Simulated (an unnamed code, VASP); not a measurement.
## One calculation of NiO, two programs

The input INCAR:

```
PREC     = Accurate       # precision mode
ENCUT    = 700            # plane-wave cutoff, eV
EDIFF    = 1E-6           # SCF threshold, eV
ISMEAR   = 0              # smearing method
SIGMA    = 0.05           # smearing width, eV
LREAL    = F              # projectors in reciprocal space
LASPH    = T              # aspherical terms in the spheres
NELM     = 200            # most SCF steps
ALGO     = Normal         # electronic algorithm
ISIF     = 2              # what is computed and relaxed
LWAVE    = F              # write WAVECAR
LCHARG   = F              # write CHGCAR
ISPIN    = 2              # spin polarisation
MAGMOM   = 1.9 0.22       # initial moments
LORBIT   = 11             # projections on sites
LMAXMIX  = 4              # l up to which the mixer works
LDAU     = T              # DFT+U
LDAUTYPE = 2            
LDAUL    = 2 -1           # shell
LDAUU    = 6.2 0          # U, eV
LDAUJ    = 0 0          
LDAUPRINT= 1            
GGA      = PE             # functional
IVDW     = 13             # dispersion correction
NBANDS   = 23             # bands
GGA_COMPAT= F
```

KPOINTS

```
regular mesh
0
Gamma
  10 10 10
```

File POSCAR:

```
NiO
1.0
    0.0000000000      2.1173235753      2.1173235753
    2.1173235753      0.0000000000      2.1173235753
    2.1173235753      2.1173235753      0.0000000000
Ni O
1 1
Direct
    0.0000000000      0.0000000000      0.0000000000
    0.5000000000      0.5000000000      0.5000000000
```

Input for the unnamed code:

```yaml
crystal:
  lattice:
    - [0.0, 2.1173235753, 2.1173235753]
    - [2.1173235753, 0.0, 2.1173235753]
    - [2.1173235753, 2.1173235753, 0.0]
  atoms:
    - { symbol: Ni, position: [0.0, 0.0, 0.0], spin: 1.91 }
    - { symbol: O, position: [0.5, 0.5, 0.5] }
basis:
  ecutwfc: 420
  ecutrho_ratio: 4
kpoints:
  mp_grid: { grid: [10, 10, 10] }
hamiltonian:
  xc: pbe
  dispersion: d4
  hubbard:
    sites:
      - { species: Ni, l: d, u_eff: 6.2, starting_ns: start.occupation_matrices }
    ns_hold: { iters: 6 }
scf:
  occupations: { method: gaussian, width: 0.05 }
  lower_state_search: "off"
output:
  forces: true
  stress: true
  eigenvalues: true
  populations: true
  hubbard: { sites: [{ species: Ni, l: d }] }
magnetization:
  spin_polarized: true
```

Alike in both runs: task single point; functional PBE; dispersion D4; k mesh 10 × 10 × 10; occupations gaussian, width 0.05 eV; collinear spin; Hubbard terms Ni d U = 6.2 eV.

```csv
,VASP,unnamed code
version,VASP 6.6.1,unnamed code
potentials or method,"VASP PAW PBE potentials, release 64 (Ni_sv_GW, O)","scalar-relativistic, plane waves, PAW"
plane-wave cutoff (eV),700,420
valence electrons in the cell,24,24
```

The unnamed code gave:

* gap on the k mesh at the Fermi level (eV): 2.06
* least direct gap on the mesh (eV): 2.89
* pressure (GPa): -0.1
* net moment per atom (μB): 1.00
* size of the moment on the site where the two differ most (μB): 1.73

Q: Which values does VASP return?

A: gap on the k mesh at the Fermi level (eV): 2.12; least direct gap on the mesh (eV): 3.38; pressure (GPa): -2.5; net moment per atom (μB): 1.00; size of the moment on the site where the two differ most (μB): 1.79.

Site moments also hang on the region over which each program counts them. The programs project onto different local orbitals, so the same U acts differently, and such runs can settle in different states. The unnamed code's warnings: dispersion switch in reach, stability check not made.

Cost of the runs:

- unnamed code: 1.7 s of wall time on 4 threads of an Arm Neoverse V1, started by `dft run input.yaml --threads 4 --pin off --max-ram 8192MiB --backend cpu --events-out ev --progress --plain --runs-dir out`.

Each run was timed once on a host shared with other jobs, which can slow it. A time includes anything else that the run computed. The unnamed code was a development build. These times show the scale of the cost.
